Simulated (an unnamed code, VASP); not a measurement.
One calculation of CdH2O2, two programs

File INCAR:

```
ALGO     = Normal         # electronic algorithm
EDIFF    = 1E-7           # SCF threshold, eV
ENCUT    = 520            # plane-wave cutoff, eV
GGA      = PS             # functional
ISIF     = 2              # what is computed and relaxed
ISMEAR   = 0              # smearing method
LASPH    = T              # aspherical terms in the spheres
LCHARG   = F              # write CHGCAR
LREAL    = F              # projectors in reciprocal space
LWAVE    = F              # write WAVECAR
NBANDS   = 21             # bands
NELM     = 60             # most SCF steps
PREC     = Accurate       # precision mode
SIGMA    = 0.05           # smearing width, eV
```

The input KPOINTS:

```
k-points
0
Gamma
  9 9 6
```

The input POSCAR:

```
CdH2O2
1.0
    3.6209917437      0.0000000000      0.0000000000
   -1.8104958718      3.1358708369      0.0000000000
    0.0000000000      0.0000000000      4.7822686687
Cd H O
1 2 2
Direct
    0.0000000000      0.0000000000      0.0000000000
    0.6666666667      0.3333333333      0.5509607200
    0.3333333333      0.6666666667      0.4490392800
    0.6666666667      0.3333333333      0.7593720000
    0.3333333333      0.6666666667      0.2406280000
```

Input for the unnamed code:

```yaml
crystal:
  lattice:
    - [3.6209917437, 0.0, 0.0]
    - [-1.8104958718, 3.1358708369, 0.0]
    - [0.0, 0.0, 4.7822686687]
  atoms:
    - { symbol: Cd, position: [0.0, 0.0, 0.0] }
    - { symbol: H, position: [0.6666666667, 0.3333333333, 0.55096072] }
    - { symbol: H, position: [0.3333333333, 0.6666666667, 0.44903928] }
    - { symbol: O, position: [0.6666666667, 0.3333333333, 0.759372] }
    - { symbol: O, position: [0.3333333333, 0.6666666667, 0.240628] }
basis:
  ecutwfc: 420
kpoints:
  mp_grid: { grid: [9, 9, 6] }
hamiltonian:
  xc: pbesol
scf:
  occupations: { method: gaussian, width: 0.05 }
output:
  forces: true
  stress: true
  eigenvalues: true
```

Change from the starting cell: strain +0.030 along x and y, +0.030 along z, atoms carried along.

Alike in both runs: task single point; functional PBEsol; k mesh 9 × 9 × 6; occupations gaussian, width 0.05 eV; no spin polarisation.

|  | VASP | unnamed code |
| --- | --- | --- |
| version | VASP 6.6.1 | unnamed code |
| potentials or method | VASP PAW PBE potentials, release 64 (Cd, H, O) | scalar-relativistic, plane waves, PAW |
| plane-wave cutoff (eV) | 520 | 420 |
| valence electrons in the cell | 26 | 34 |

|  | VASP | unnamed code | unnamed code less VASP |
| --- | --- | --- | --- |
| gap on the k mesh at the Fermi level (eV) | 1.37 | 1.38 | +0.010 |
| least direct gap on the mesh (eV) | 1.70 | 1.71 | +0.009 |
| pressure (GPa) | -8.3 | -8.7 | -0.49 |
| traceless stress, the component that is largest in VASP (GPa) | -1.66 | -1.98 | -0.327 |
| rms of the force components (eV/Å) | 0.253 | 0.297 | +0.0444 |

VASP's potentials were made for PBE, not for PBEsol. Atom by atom the forces differ by 0.046 eV/Å (rms over components). The functional is the same, so the differences come from potentials, cutoffs and numerics. VASP's potentials hold 26 valence electrons a cell and the unnamed code's 34, so a difference there can come from the potentials and not from the codes.
